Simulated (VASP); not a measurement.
# Ba8Ti8O23 (a cell with a defect) in VASP: single point with PBEsol

Aim: the single point of Ba8Ti8O23 (a cell with a defect) with PBEsol.

Everything below comes from runs of VASP 6.6.1. Logs are shortened: lines on timing, memory, paths and dates and some standing lists are left out, and cuts for length are marked.

## Step 1: The cell of the first run

The cell holds a defect, 39 atoms: a = 7.940 Å, b = 7.940 Å, c = 7.940 Å, α = 90.00°, β = 90.00°, γ = 90.00°.

## Step 2: Single point, PBEsol

Input file INCAR:

```
SYSTEM = Ba8Ti8O23
PREC = Accurate ; ENCUT = 520
EDIFF = 1E-6 ; ISMEAR = 0
SIGMA = 0.02 ; LREAL = Auto
LASPH = .TRUE. ; NELM = 120
ALGO = Normal ; ISIF = 2
LWAVE = .FALSE. ; LCHARG = .FALSE.
GGA = PS ; NELECT = 312.0
NBANDS = 182 ; GGA_COMPAT = .FALSE.
```

Input file KPOINTS:

```
Automatic mesh
0
Gamma
  2 2 2
  0.5 0.5 0.5
```

Input file POSCAR:

```
Ba8Ti8O23
1.0
    7.9397014883      0.0000000000      0.0000000000
    0.0000000000      7.9397014883      0.0000000000
    0.0000000000      0.0000000000      7.9397014883
Ba Ti O
8 8 23
Direct
   -0.0059694264      0.0000000000     -0.0059694264
   -0.0059694264      0.0000000000      0.5059694264
   -0.0052238637      0.5000000000     -0.0052238637
   -0.0052238637      0.5000000000      0.5052238637
    0.5059694264      0.0000000000     -0.0059694264
    0.5059694264      0.0000000000      0.5059694264
    0.5052238637      0.5000000000     -0.0052238637
    0.5052238637      0.5000000000      0.5052238637
    0.2500000000      0.2709974107      0.2500000000
    0.2500000000      0.2474865040      0.7500000000
    0.2500000000      0.7290025893      0.2500000000
    0.2500000000      0.7525134960      0.7500000000
    0.7500000000      0.2474865040      0.2500000000
    0.7500000000      0.2506905737      0.7500000000
    0.7500000000      0.7525134960      0.2500000000
    0.7500000000      0.7493094263      0.7500000000
    0.2500000000      0.2393290309      0.4926394585
    0.2500000000      0.7606709691      0.0073605415
    0.2500000000      0.7606709691      0.4926394585
    0.7500000000      0.2505254269      0.0008183094
    0.7500000000      0.2505254269      0.4991816906
    0.7500000000      0.7494745731      0.0008183094
    0.7500000000      0.7494745731      0.4991816906
    0.2500000000      0.2393290309      0.0073605415
    0.2500000000      0.0000000000      0.7500000000
    0.2500000000      0.5000000000      0.2500000000
    0.2500000000      0.5000000000      0.7500000000
    0.7500000000      0.0000000000      0.2500000000
    0.7500000000      0.0000000000      0.7500000000
    0.7500000000      0.5000000000      0.2500000000
    0.7500000000      0.5000000000      0.7500000000
    0.0073605415      0.2393290309      0.2500000000
    0.0008183094      0.2505254269      0.7500000000
    0.0073605415      0.7606709691      0.2500000000
    0.0008183094      0.7494745731      0.7500000000
    0.4926394585      0.2393290309      0.2500000000
    0.4991816906      0.2505254269      0.7500000000
    0.4926394585      0.7606709691      0.2500000000
    0.4991816906      0.7494745731      0.7500000000
```

Potentials or basis: VASP PAW PBE potentials, release 64 (Ba_sv, Ti_sv, O).

On the command line:

```bash
$ cat potpaw_PBE.64/Ba_sv/POTCAR potpaw_PBE.64/Ti_sv/POTCAR potpaw_PBE.64/O/POTCAR > POTCAR
$ mpirun -np 1 vasp_std > vasp.out
```

OUTCAR:

```text
SYSTEM = Ba8Ti8O23
   PREC = Accurate
   ENCUT = 520
   EDIFF = 1E-6
   ISMEAR = 0
   LREAL = Auto
   LASPH = .TRUE.
   NELM = 120
   ISIF = 2
   GGA = PS
   NELECT = 312.0

 ion  position               nearest neighbor table
   1  0.994  0.000  0.994-  29 2.74  33 2.78  35 2.78  22 2.78  20 2.78  32 2.78  24 2.78  34 2.78
                            18 2.78  28 2.81  25 2.81  16 3.39  14 3.39  12 3.43  13 3.43  10 3.43
   2  0.994  0.000  0.506-  29 2.74  33 2.78  35 2.78  23 2.78  21 2.78  32 2.78  19 2.78  34 2.78
                            17 2.78  28 2.81  25 2.81  16 3.39  14 3.39  12 3.43  13 3.43  10 3.43
   3  0.995  0.500  0.995-  31 2.75  22 2.78  20 2.78  33 2.78  35 2.78  30 2.81  27 2.81  26 2.87
                            34 2.90  32 2.90  18 2.90  24 2.90  14 3.39  16 3.39   9 3.39  11 3.39
   4  0.995  0.500  0.505-  31 2.75  23 2.78  21 2.78  33 2.78  35 2.78  30 2.81  27 2.81  26 2.87
                            34 2.90  32 2.90  17 2.90  19 2.90  14 3.39  16 3.39   9 3.39  11 3.39
   5  0.506  0.000  0.994-  29 2.74  37 2.78  39 2.78  22 2.78  20 2.78  36 2.78  24 2.78  38 2.78
                            18 2.78  28 2.81  25 2.81  16 3.39  14 3.39  12 3.43  13 3.43  10 3.43
   6  0.506  0.000  0.506-  29 2.74  37 2.78  39 2.78  23 2.78  21 2.78  36 2.78  19 2.78  38 2.78
                            17 2.78  28 2.81  25 2.81  16 3.39  14 3.39  12 3.43  13 3.43  10 3.43
   7  0.505  0.500  0.995-  31 2.75  22 2.78  20 2.78  37 2.78  39 2.78  30 2.81  27 2.81  26 2.87
                            38 2.90  36 2.90  18 2.90  24 2.90  14 3.39  16 3.39   9 3.39  11 3.39
   8  0.505  0.500  0.505-  31 2.75  23 2.78  21 2.78  37 2.78  39 2.78  30 2.81  27 2.81  26 2.87
                            38 2.90  36 2.90  17 2.90  19 2.90  14 3.39  16 3.39   9 3.39  11 3.39
   9  0.250  0.271  0.250-  26 1.82  24 1.94  17 1.94  32 1.94  36 1.94   4 3.39   7 3.39   8 3.39
                             3 3.39   6 3.59   1 3.59   2 3.59   5 3.59
  10  0.250  0.247  0.750-  25 1.96  33 1.98  37 1.98  27 2.00  17 2.04  24 2.04   5 3.43   6 3.43
                             1 3.43   2 3.43   7 3.45   8 3.45   3 3.45   4 3.45
  11  0.250  0.729  0.250-  26 1.82  19 1.94  18 1.94  34 1.94  38 1.94   4 3.39   7 3.39   8 3.39
                             3 3.39   6 3.59   1 3.59   2 3.59   5 3.59
  12  0.250  0.753  0.750-  25 1.96  35 1.98  39 1.98  27 2.00  18 2.04  19 2.04   5 3.43   6 3.43
                             1 3.43   2 3.43   7 3.45   8 3.45   3 3.45   4 3.45
  13  0.750  0.247  0.250-  28 1.96  21 1.98  20 1.98  30 2.00  32 2.04  36 2.04   5 3.43   6 3.43
                             1 3.43   2 3.43   7 3.45   8 3.45   3 3.45   4 3.45
  14  0.750  0.251  0.750-  31 1.98  29 1.99  20 1.99  21 1.99  33 1.99  37 1.99   5 3.39   6 3.39
                             1 3.39   2 3.39   7 3.39   8 3.39   3 3.39   4 3.39
  15  0.750  0.753  0.250-  28 1.96  23 1.98  22 1.98  30 2.00  34 2.04  38 2.04   5 3.43   6 3.43
                             1 3.43   2 3.43   7 3.45   8 3.45   3 3.45   4 3.45
  16  0.750  0.749  0.750-  31 1.98  29 1.99  22 1.99  23 1.99  35 1.99  39 1.99   5 3.39   6 3.39
                             1 3.39   2 3.39   7 3.39   8 3.39   3 3.39   4 3.39
  17  0.250  0.239  0.493-   9 1.94  10 2.04   2 2.78   6 2.78   4 2.90   8 2.90
  18  0.250  0.761  0.007-  11 1.94  12 2.04   1 2.78   5 2.78   3 2.90   7 2.90
  19  0.250  0.761  0.493-  11 1.94  12 2.04   2 2.78   6 2.78   4 2.90   8 2.90
  20  0.750  0.251  0.001-  13 1.98  14 1.99   3 2.78   7 2.78   5 2.78   1 2.78
  21  0.750  0.251  0.499-  13 1.98  14 1.99   4 2.78   8 2.78   6 2.78   2 2.78
  22  0.750  0.749  0.001-  15 1.98  16 1.99   3 2.78   7 2.78   5 2.78   1 2.78
[... 15 lines left out ...]
  38  0.493  0.761  0.250-  11 1.94  15 2.04   5 2.78   6 2.78   7 2.90   8 2.90
  39  0.499  0.749  0.750-  12 1.98  16 1.99   7 2.78   8 2.78   5 2.78   6 2.78

  LATTYP: Found a simple cubic cell.
 ALAT       =     7.9397014883

  Lattice vectors:

 A1 = (   7.9397014883,   0.0000000000,   0.0000000000)
 A2 = (   0.0000000000,   7.9397014883,   0.0000000000)
 A3 = (   0.0000000000,   0.0000000000,   7.9397014883)

Analysis of symmetry for initial positions (statically):
=====================================================================
 Subroutine PRICEL returns:
 Original cell was already a primitive cell.

 Routine SETGRP: Setting up the symmetry group for a
 simple cubic supercell.

 Subroutine GETGRP returns: Found 16 space group operations
 (whereof  4 operations were pure point group operations)
 out of a pool of 48 trial point group operations.

The static configuration has the point symmetry C_2v.
 The point group associated with its full space group is D_4h.

Analysis of symmetry for dynamics (positions and initial velocities):
=====================================================================
 Subroutine PRICEL returns:
 Original cell was already a primitive cell.

 Routine SETGRP: Setting up the symmetry group for a
 simple cubic supercell.

 Subroutine GETGRP returns: Found 16 space group operations
 (whereof  4 operations were pure point group operations)
 out of a pool of 48 trial point group operations.

The dynamic configuration has the point symmetry C_2v.
 The point group associated with its full space group is D_4h.

 Subroutine INISYM returns: Found 16 space group operations
 (whereof  4 operations are pure point group operations),
 and found     1 'primitive' translations

[... 104 lines left out ...]

 Generating k-lattice:

  Cartesian coordinates                     Fractional coordinates (reciprocal lattice)
     0.062974660  0.000000000  0.000000000     0.500000000  0.000000000  0.000000000
     0.000000000  0.062974660  0.000000000     0.000000000  0.500000000  0.000000000
     0.000000000  0.000000000  0.062974660     0.000000000  0.000000000  0.500000000

  Length of vectors
     0.062974660  0.062974660  0.062974660

  Shift w.r.t. Gamma in fractional coordinates (k-lattice)
     0.500000000  0.500000000  0.500000000

 Subroutine IBZKPT returns following result:
 ===========================================

 Found      1 irreducible k-points:

 Following reciprocal coordinates:
            Coordinates               Weight
  0.250000  0.250000  0.250000      8.000000
   k-points           NKPTS =      1   k-points in BZ     NKDIM =      1   number of bands    NBANDS=    182
   number of dos      NEDOS =    301   number of ions     NIONS =     39
   total plane-waves  NPLWV = 216000
   dimension x,y,z NGX =    60 NGY =   60 NGZ =   60
   dimension x,y,z NGXF=   120 NGYF=  120 NGZF=  120
   ions per type =               8   8  23
   NGX,Y,Z   is equivalent  to a cutoff of  12.56, 12.56, 12.56 a.u.
   NGXF,Y,Z  is equivalent  to a cutoff of  25.13, 25.13, 25.13 a.u.
 SYSTEM =  Ba8Ti8O23
   PREC   = accura    normal or accurate (medium, high low for compatibility)
   ISTART =      0    job   : 0-new  1-cont  2-samecut
   ICHARG =      2    charge: 1-file 2-atom 10-const
   ISPIN  =      1    spin polarized calculation?
   LNONCOLLINEAR =      F non collinear calculations
   LSORBIT =      F    spin-orbit coupling
   LASPH  =      T    aspherical Exc in radial PAW
   ENCUT  =  520.0 eV  38.22 Ry    6.18 a.u.  14.76 14.76 14.76*2*pi/ulx,y,z
   NELM   =    120;   NELMIN=  2; NELMDL= -5     # of ELM steps
   EDIFF  = 0.1E-05   stopping-criterion for ELM
   LREAL  =      T    real-space projection
   EDIFFG = 0.1E-04   stopping-criterion for IOM
   NSW    =      0    number of steps for IOM
   IBRION =     -1    ionic relax: 0-MD 1-quasi-New 2-CG
   NFREE  =      0    steps in history (QN), initial steepest desc. (CG)
   ISIF   =      2    stress and relaxation
   ISYM   =      2    0-nonsym 1-usesym 2-fastsym
   POTIM  = 0.5000    time-step for ionic-motion
   TEBEG  =    0.0;   TEEND  =   0.0 temperature during run
   PSTRESS=    0.0 pullay stress
   NELECT =     312.0000    total number of electrons
   NUPDOWN=      -1.0000    fix difference up-down
   EMIN   =  10.00;   EMAX   =-10.00  energy-range for DOS
   EFERMI =   0.00;   METHOD = LEGACY
   ISMEAR =     0;   SIGMA  =   0.02  broadening in eV -4-tet -1-fermi 0-gaus
   EFERMI_NEDOS =   21; number of points for ismear=-14 and -15
   IALGO  =     38    algorithm
   IMIX   =      4    mixing-type and parameters
     AMIX     =   0.40;   BMIX     =  1.00
     AMIX_MAG =   1.60;   BMIX_MAG =  1.00
  volume/ion in A,a.u.               =      12.83        86.61
  Fermi-wavevector in a.u.,A,eV,Ry     =   1.398478  2.642740 26.609453  1.955740
  Thomas-Fermi vector in A             =   2.521632
   LORBIT       =      0    0 simple, 1 ext, 2 COOP (PROOUT), +10 PAW based schemes
   GGA     = PS    functional components
   LHFCALC =     F    Hartree Fock is set to
   AEXX    =    0.0000 exact exchange contribution
   IVDW    =     0    specifies the selected vdW correction
   LEPSILON=     F    determine dielectric tensor
   LRPA    =     F    only Hartree local field effects (RPA)
 non-spin polarized calculation
 Gauss-broadening in eV      SIGMA  =   0.02
  energy-cutoff  :      520.00
  volume of cell :      500.51
 maximum number of plane-waves:     13475
 NGX is ok and might be reduce to    60
   NGX = 29   NGY = 29   NGZ = 29

 number of electron     311.9999870 magnetization

 Free energy of the ion-electron system (eV)
  ---------------------------------------------------
  ext. energy  EPLUGINS =         0.00000000
  ---------------------------------------------------
  free energy    TOTEN  =      -337.30441093 eV

  energy without entropy =     -337.30441093  energy(sigma->0) =     -337.30441093

 E-fermi :   3.7065     XC(G=0): -11.4776

 val. band max:        3.6122884600   @ k =   0.2500   0.2500   0.2500
 cond. band min:       5.9852303858   @ k =   0.2500   0.2500   0.2500
 fundamental gap:      2.3729419258
 Fermi energy:         3.7064903585

 k-point     1 :       0.2500    0.2500    0.2500
  band No.  band energies     occupation
      1     -52.5551      2.00000
      2     -52.5526      2.00000
      3     -52.5389      2.00000
      4     -52.5388      2.00000
      5     -52.5380      2.00000
      6     -52.5380      2.00000
[... 160 lines left out ...]
    167       7.1741      0.00000
    168       7.2051      0.00000
 [bands above 168 left out]

------------------------ aborting loop because EDIFF is reached ----------------------------------------

  FORCE on cell =-STRESS in cart. coord.  units (eV):
  Direction    XX          YY          ZZ          XY          YZ          ZX
  --------------------------------------------------------------------------------------
  -------------------------------------------------------------------------------------
  Total      -11.8492813     -5.7626558    -11.8492813      0.0000000      0.0000000     -0.0000000
  in kB      -37.9306313    -18.4467873    -37.9306313      0.0000000      0.0000000     -0.0000000
  external PRESSURE =     -31.4360166 kB  Pullay stress =       0.0000000 kB

 VOLUME and BASIS-vectors are now :
 -----------------------------------------------------------------------------
  energy-cutoff  :      520.00
  volume of cell :      500.51
      direct lattice vectors                 reciprocal lattice vectors
     7.939701488  0.000000000  0.000000000     0.125949320  0.000000000  0.000000000
     0.000000000  7.939701488  0.000000000     0.000000000  0.125949320  0.000000000
     0.000000000  0.000000000  7.939701488     0.000000000  0.000000000  0.125949320

 POSITION                                       TOTAL-FORCE (eV/Angst)
 -----------------------------------------------------------------------------------
      7.89231      0.00000      7.89231         0.032115     -0.000000      0.032115
      7.89231      0.00000      4.01725         0.032115     -0.000000     -0.032115
      7.89823      3.96985      7.89823         0.040399     -0.000000      0.040399
      7.89823      3.96985      4.01133         0.040399     -0.000000     -0.040399
      4.01725      0.00000      7.89231        -0.032115     -0.000000      0.032115
      4.01725      0.00000      4.01725        -0.032115     -0.000000     -0.032115
[... 31 lines left out ...]
      3.91141      6.03950      1.98493        -0.006302     -0.015122      0.000000
      3.96335      5.95060      5.95478        -0.000428     -0.014059     -0.000000
 -----------------------------------------------------------------------------------
    total drift:                                0.000000      0.000000     -0.000000

  FREE ENERGIE OF THE ION-ELECTRON SYSTEM (eV)
  ---------------------------------------------------
  free  energy   TOTEN  =      -337.3044109284 eV

  energy  without entropy=     -337.3044109284  energy(sigma->0) =     -337.30441093
```

It took 11 min on 1 thread of Intel Xeon 8259CL, shared host; peak memory 0.52 GiB.

Results:

| Property | Result |
| --- | --- |
| Free energy | -337.3044 eV |
| Largest force | 0.110 eV/Å |

Forces in eV/Å, atoms in the order of the input:
```
Ba   0.032  0.000  0.032
Ba   0.032  0.000 -0.032
Ba   0.040  0.000  0.040
Ba   0.040  0.000 -0.040
Ba  -0.032  0.000  0.032
Ba  -0.032  0.000 -0.032
Ba  -0.040  0.000  0.040
Ba  -0.040  0.000 -0.040
Ti   0.000 -0.110  0.000
Ti   0.000  0.003  0.000
Ti   0.000  0.110  0.000
Ti   0.000 -0.003  0.000
Ti   0.000  0.003  0.000
Ti   0.000 -0.008  0.000
Ti   0.000 -0.003  0.000
Ti   0.000  0.008  0.000
O    0.000  0.015 -0.006
O    0.000 -0.015  0.006
O    0.000 -0.015 -0.006
O    0.000  0.014  0.000
O    0.000  0.014  0.000
O    0.000 -0.014  0.000
O    0.000 -0.014  0.000
O    0.000  0.015  0.006
O    0.000  0.000  0.000
O    0.000  0.000  0.000
O    0.000  0.000  0.000
O    0.000  0.000  0.000
O    0.000  0.000  0.000
O    0.000  0.000  0.000
O    0.000  0.000  0.000
O    0.006  0.015  0.000
O    0.000  0.014  0.000
O    0.006 -0.015  0.000
O    0.000 -0.014  0.000
O   -0.006  0.015  0.000
O    0.000  0.014  0.000
O   -0.006 -0.015  0.000
O    0.000 -0.014  0.000
```

Levels at points of the mesh, in eV from the Fermi level:
```csv
k point,band 153,band 154,band 155,band 156,band 157,band 158,band 159,band 160
"(0.25, 0.25, 0.25)",-0.21,-0.21,-0.11,-0.09,2.28,2.34,2.41,2.49
```

Caveat: the cell carries a net charge on a neutralising background, which shifts energy and pressure; the cell is charged against a uniform background, so pressure and absolute levels hang on convention; the PAW data sets were made with another functional, which shifts forces and pressure a little; spin-orbit coupling is left out, which moves the levels of the heavy elements.
